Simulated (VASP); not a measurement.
# LiGeN (P6_3mc) in VASP: single point with LDA

Aim: the single point of LiGeN with LDA.

Everything below comes from runs of VASP 6.6.1. Logs are shortened: lines on timing, memory, paths and dates and some standing lists are left out, and cuts for length are marked.

## Step 1: The cell of the first run

It takes space group P6_3mc (No. 186, hexagonal). Conventional cell: a = 3.012 Å, b = 3.012 Å, c = 9.419 Å, α = 90.00°, β = 90.00°, γ = 120.00°. Within 3.1 Å of Li (site symmetry 3m) lie 3 N at 2.18 Å and 6 Ge at 2.89 to 2.96 Å and 6 Li at 3.01 Å. Within 2.7 Å of Ge (site symmetry 3m) lie 3 N at 2.00 Å. N (site symmetry 3m) has 3 Ge at 2.00 Å and 3 Li at 2.18 Å within 2.7 Å.

## Step 2: Single point, LDA

File INCAR:

```
ALGO     = Normal         # electronic algorithm
EDIFF    = 1E-6           # SCF threshold, eV
ENCUT    = 750            # plane-wave cutoff, eV
GGA_COMPAT= F            
ISIF     = 2              # what is computed and relaxed
ISMEAR   = 0              # smearing method
LASPH    = T              # aspherical terms in the spheres
LCHARG   = F              # write CHGCAR
LREAL    = F              # projectors in reciprocal space
LWAVE    = F              # write WAVECAR
NBANDS   = 31             # bands
NELM     = 120            # most SCF steps
PREC     = Accurate       # precision mode
SIGMA    = 0.01           # smearing width, eV
```

File KPOINTS:

```
k-points
0
Gamma
  7 7 2
```

File POSCAR:

```
LiGeN
1.0
    3.0124090000      0.0000000000      0.0000000000
   -1.5062040000      2.6088220000      0.0000000000
    0.0000000000      0.0000000000      9.4194590000
Li Ge N
2 2 2
Direct
    0.6666670000      0.3333330000      0.7433920000
    0.3333330000      0.6666670000      0.2433920000
    0.0000000000      0.0000000000      0.4980230000
    0.0000000000      0.0000000000      0.9980230000
    0.3333330000      0.6666670000      0.6032230000
    0.6666670000      0.3333330000      0.1032230000
```

Potentials or basis: VASP PAW LDA potentials, release 64 (Li_sv, Ge_d, N).

The run is started by

```sh
$ cat potpaw_LDA.64/Li_sv/POTCAR potpaw_LDA.64/Ge_d/POTCAR potpaw_LDA.64/N/POTCAR > POTCAR
$ mpirun -np 1 vasp_std > vasp.out
```

OUTCAR:

```text
EDIFF = 1E-6
   ENCUT = 750
   ISIF = 2
   ISMEAR = 0
   LASPH = T
   LREAL = F
   NELM = 120
   PREC = Accurate

 ion  position               nearest neighbor table
   1  0.667  0.333  0.743-   5 2.18   5 2.18   5 2.18
   2  0.333  0.667  0.243-   6 2.18   6 2.18   6 2.18
   3  0.000  0.000  0.498-   5 2.00   5 2.00   5 2.00
   4  0.000  0.000  0.998-   6 2.00   6 2.00   6 2.00
   5  0.333  0.667  0.603-   3 2.00   3 2.00   3 2.00   1 2.18   1 2.18   1 2.18
   6  0.667  0.333  0.103-   4 2.00   4 2.00   4 2.00   2 2.18   2 2.18   2 2.18

  LATTYP: Found a hexagonal cell.
 ALAT       =     3.0124090000
 C/A-ratio  =     3.1268858246

  Lattice vectors:

 A1 = (   3.0124090000,   0.0000000000,   0.0000000000)
 A2 = (  -1.5062040000,   2.6088220000,   0.0000000000)
 A3 = (   0.0000000000,   0.0000000000,   9.4194590000)

Analysis of symmetry for initial positions (statically):
=====================================================================
 Subroutine PRICEL returns:
 Original cell was already a primitive cell.

 Routine SETGRP: Setting up the symmetry group for a
 hexagonal supercell.

 Subroutine GETGRP returns: Found 12 space group operations
 (whereof  6 operations were pure point group operations)
 out of a pool of 24 trial point group operations.

The static configuration has the point symmetry C_3v.
 The point group associated with its full space group is C_6v.

Analysis of symmetry for dynamics (positions and initial velocities):
=====================================================================
 Subroutine PRICEL returns:
 Original cell was already a primitive cell.

 Routine SETGRP: Setting up the symmetry group for a
 hexagonal supercell.

 Subroutine GETGRP returns: Found 12 space group operations
 (whereof  6 operations were pure point group operations)
 out of a pool of 24 trial point group operations.

The dynamic configuration has the point symmetry C_3v.
 The point group associated with its full space group is C_6v.

 Subroutine INISYM returns: Found 12 space group operations
 (whereof  6 operations are pure point group operations),
 and found     1 'primitive' translations

----------------------------------------------------------------------------------------

                                     Primitive cell

  volume of cell :      74.0260

  direct lattice vectors                    reciprocal lattice vectors
     3.012409000  0.000000000  0.000000000     0.331960235  0.191657320  0.000000000
    -1.506204000  2.608822000  0.000000000     0.000000000  0.383314768  0.000000000
     0.000000000  0.000000000  9.419459000     0.000000000  0.000000000  0.106163210

  length of vectors
     3.012409000  3.012408126  9.419459000     0.383314657  0.383314768  0.106163210

  position of ions in fractional coordinates (direct lattice)
     0.666667000  0.333333000  0.743392000
     0.333333000  0.666667000  0.243392000
     0.000000000  0.000000000  0.498023000
     0.000000000  0.000000000  0.998023000
     0.333333000  0.666667000  0.603223000
     0.666667000  0.333333000  0.103223000

  ion indices of the primitive-cell ions
   primitive index   ion index
                 1           1
                 2           2
                 3           3
                 4           4
                 5           5
                 6           6

----------------------------------------------------------------------------------------

 KPOINTS: k-points

Automatic generation of k-mesh.
 Grid dimensions read from file:
 generate k-points for:    7    7    2

 Generating k-lattice:

  Cartesian coordinates                     Fractional coordinates (reciprocal lattice)
     0.047422891  0.027379617  0.000000000     0.142857143  0.000000000  0.000000000
     0.000000000  0.054759253  0.000000000     0.000000000  0.142857143  0.000000000
     0.000000000  0.000000000  0.053081605     0.000000000  0.000000000  0.500000000

  Length of vectors
     0.054759237  0.054759253  0.053081605

  Shift w.r.t. Gamma in fractional coordinates (k-lattice)
     0.000000000  0.000000000  0.000000000

 Subroutine IBZKPT returns following result:
 ===========================================

 Found     16 irreducible k-points:

 Following reciprocal coordinates:
            Coordinates               Weight
  0.000000  0.000000  0.000000      1.000000
  0.142857  0.000000  0.000000      6.000000
  0.285714  0.000000  0.000000      6.000000
  0.428571 -0.000000  0.000000      6.000000
  0.142857  0.142857  0.000000      6.000000
  0.285714  0.142857  0.000000     12.000000
[... 8 lines left out ...]
  0.428571  0.142857  0.500000      6.000000
  0.285714  0.285714  0.500000      6.000000
   k-points           NKPTS =     16   k-points in BZ     NKDIM =     16   number of bands    NBANDS=     31
   number of dos      NEDOS =    301   number of ions     NIONS =      6
   total plane-waves  NPLWV =  65856
   dimension x,y,z NGX =    28 NGY =   28 NGZ =   84
   dimension x,y,z NGXF=    56 NGYF=   56 NGZF=  168
   ions per type =               2   2   2
   NGX,Y,Z   is equivalent  to a cutoff of  15.45, 15.45, 14.83 a.u.
   NGXF,Y,Z  is equivalent  to a cutoff of  30.90, 30.90, 29.65 a.u.
 SYSTEM =  unknown system
   PREC   = accura    normal or accurate (medium, high low for compatibility)
   ISTART =      0    job   : 0-new  1-cont  2-samecut
   ICHARG =      2    charge: 1-file 2-atom 10-const
   ISPIN  =      1    spin polarized calculation?
   LNONCOLLINEAR =      F non collinear calculations
   LSORBIT =      F    spin-orbit coupling
   LASPH  =      T    aspherical Exc in radial PAW
   ENCUT  =  750.0 eV  55.12 Ry    7.42 a.u.   6.73  6.73 21.03*2*pi/ulx,y,z
   NELM   =    120;   NELMIN=  2; NELMDL= -5     # of ELM steps
   EDIFF  = 0.1E-05   stopping-criterion for ELM
   LREAL  =      F    real-space projection
   EDIFFG = 0.1E-04   stopping-criterion for IOM
   NSW    =      0    number of steps for IOM
   IBRION =     -1    ionic relax: 0-MD 1-quasi-New 2-CG
   NFREE  =      0    steps in history (QN), initial steepest desc. (CG)
   ISIF   =      2    stress and relaxation
   ISYM   =      2    0-nonsym 1-usesym 2-fastsym
   POTIM  = 0.5000    time-step for ionic-motion
   TEBEG  =    0.0;   TEEND  =   0.0 temperature during run
   PSTRESS=    0.0 pullay stress
   NELECT =      44.0000    total number of electrons
   NUPDOWN=      -1.0000    fix difference up-down
   EMIN   =  10.00;   EMAX   =-10.00  energy-range for DOS
   EFERMI =   0.00;   METHOD = LEGACY
   ISMEAR =     0;   SIGMA  =   0.01  broadening in eV -4-tet -1-fermi 0-gaus
   EFERMI_NEDOS =   21; number of points for ismear=-14 and -15
   IALGO  =     38    algorithm
   IMIX   =      4    mixing-type and parameters
     AMIX     =   0.40;   BMIX     =  1.00
     AMIX_MAG =   1.60;   BMIX_MAG =  1.00
  volume/ion in A,a.u.               =      12.34        83.26
  Fermi-wavevector in a.u.,A,eV,Ry     =   1.376462  2.601136 25.778252  1.894648
  Thomas-Fermi vector in A             =   2.501705
   LORBIT       =      0    0 simple, 1 ext, 2 COOP (PROOUT), +10 PAW based schemes
   GGA     = CA    functional components
   LHFCALC =     F    Hartree Fock is set to
   AEXX    =    0.0000 exact exchange contribution
   IVDW    =     0    specifies the selected vdW correction
   LEPSILON=     F    determine dielectric tensor
   LRPA    =     F    only Hartree local field effects (RPA)
 non-spin polarized calculation
 Gauss-broadening in eV      SIGMA  =   0.01
  energy-cutoff  :      750.00
  volume of cell :       74.03
 maximum number of plane-waves:      3498
 NGX is ok and might be reduce to    28

 number of electron      44.0000011 magnetization

 Free energy of the ion-electron system (eV)
  ---------------------------------------------------
  ext. energy  EPLUGINS =         0.00000000
  ---------------------------------------------------
  free energy    TOTEN  =       -35.14139700 eV

  energy without entropy =      -35.14139700  energy(sigma->0) =      -35.14139700

 E-fermi :   4.5334     XC(G=0): -10.7371

 val. band max:        4.4417602341   @ k =   0.1429   0.1429   0.0000
 cond. band min:       6.1115932511   @ k =   0.4286  -0.0000   0.0000
 fundamental gap:      1.6698330170
 Fermi energy:         4.5333754401

 k-point     1 :       0.0000    0.0000    0.0000
  band No.  band energies     occupation
      1     -39.7435      2.00000
      2     -39.7434      2.00000
      3     -19.6853      2.00000
      4     -19.6853      2.00000
      5     -19.6852      2.00000
      6     -19.6852      2.00000
[... 23 lines left out ...]
     30      12.6397      0.00000
     31      16.6296      0.00000

 k-point     2 :       0.1429    0.0000    0.0000
  band No.  band energies     occupation
      1     -39.7401      2.00000
      2     -39.7400      2.00000
      3     -19.6957      2.00000
      4     -19.6956      2.00000
      5     -19.6673      2.00000
      6     -19.6673      2.00000
[... 23 lines left out ...]
     30      12.8086      0.00000
     31      14.9092      0.00000

 k-point     3 :       0.2857    0.0000    0.0000
  band No.  band energies     occupation
      1     -39.7324      2.00000
      2     -39.7324      2.00000
      3     -19.7221      2.00000
      4     -19.7220      2.00000
      5     -19.6272      2.00000
      6     -19.6271      2.00000
[... 23 lines left out ...]
     30      12.8123      0.00000
     31      14.1909      0.00000

 k-point     4 :       0.4286   -0.0000    0.0000
  band No.  band energies     occupation
      1     -39.7263      2.00000
      2     -39.7262      2.00000
      3     -19.7453      2.00000
      4     -19.7451      2.00000
      5     -19.6043      2.00000
      6     -19.6043      2.00000
[... 363 lines left out ...]
     30      12.5769      0.00000
     31      14.1774      0.00000

 k-point    15 :       0.4286    0.1429    0.5000
  band No.  band energies     occupation
      1     -39.7245      2.00000
      2     -39.7245      2.00000
      3     -19.7331      2.00000
      4     -19.7331      2.00000
      5     -19.6105      2.00000
      6     -19.6105      2.00000
[... 23 lines left out ...]
     30      11.9769      0.00000
     31      14.2640      0.00000

 k-point    16 :       0.2857    0.2857    0.5000
  band No.  band energies     occupation
      1     -39.7238      2.00000
      2     -39.7238      2.00000
      3     -19.7113      2.00000
      4     -19.7113      2.00000
      5     -19.6259      2.00000
      6     -19.6258      2.00000
[... 23 lines left out ...]
     30      13.0665      0.00000
     31      13.5605      0.00000

------------------------ aborting loop because EDIFF is reached ----------------------------------------

  FORCE on cell =-STRESS in cart. coord.  units (eV):
  Direction    XX          YY          ZZ          XY          YZ          ZX
  --------------------------------------------------------------------------------------
  -------------------------------------------------------------------------------------
  Total       -3.0003282     -3.0003266     -2.3797759     -0.0000006      0.0000000     -0.0000000
  in kB      -64.9374166    -64.9373807    -51.5065318     -0.0000124      0.0000000     -0.0000000
  external PRESSURE =     -60.4604430 kB  Pullay stress =       0.0000000 kB

 VOLUME and BASIS-vectors are now :
 -----------------------------------------------------------------------------
  energy-cutoff  :      750.00
  volume of cell :       74.03
      direct lattice vectors                 reciprocal lattice vectors
     3.012409000  0.000000000  0.000000000     0.331960235  0.191657320  0.000000000
    -1.506204000  2.608822000  0.000000000     0.000000000  0.383314768  0.000000000
     0.000000000  0.000000000  9.419459000     0.000000000  0.000000000  0.106163210

 POSITION                                       TOTAL-FORCE (eV/Angst)
 -----------------------------------------------------------------------------------
      1.50621      0.86961      7.00235        -0.000000      0.000000     -0.175330
     -0.00000      1.73922      2.29262        -0.000000     -0.000000     -0.175330
      0.00000      0.00000      4.69111        -0.000000      0.000000      0.409879
      0.00000      0.00000      9.40084         0.000000     -0.000000      0.409879
     -0.00000      1.73922      5.68203        -0.000000      0.000000     -0.234549
      1.50621      0.86961      0.97230         0.000000      0.000000     -0.234549
 -----------------------------------------------------------------------------------
    total drift:                               -0.001883      0.001087     -0.001626

  FREE ENERGIE OF THE ION-ELECTRON SYSTEM (eV)
  ---------------------------------------------------
  free  energy   TOTEN  =       -35.1413970019 eV

  energy  without entropy=      -35.1413970019  energy(sigma->0) =      -35.14139700
```

It used 73 s of CPU time on 1 thread of Intel Xeon 8481C, on a shared host.

What came out:

* Free energy: -35.1414 eV
* Pressure: -6.0 GPa
* Largest force: 0.410 eV/Å
* Band gap on the k mesh: 1.67 eV (least direct gap 2.40 eV)

Forces in eV/Å, atoms in the order of the input:
```
Li   0.000  0.000 -0.175
Li   0.000  0.000 -0.175
Ge   0.000  0.000  0.410
Ge   0.000  0.000  0.410
N    0.000  0.000 -0.235
N    0.000  0.000 -0.235
```

Stress tensor (GPa, compression positive):
```
-6.49  0.00  0.00
 0.00 -6.49  0.00
 0.00  0.00 -5.15
```

Levels at points of the mesh, in eV from the valence-band top:
```
           k point  band 19  band 20  band 21  band 22  band 23  band 24  band 25  band 26
(0.00, 0.00, 0.00)    -1.14    -1.14    -1.14    -0.31     2.55     3.43     7.05     7.52
(0.00, 0.00, 0.50)    -1.14    -1.14    -1.14    -1.14     3.13     3.13     7.28     7.28
```

Caveat: the cell stands under tension.
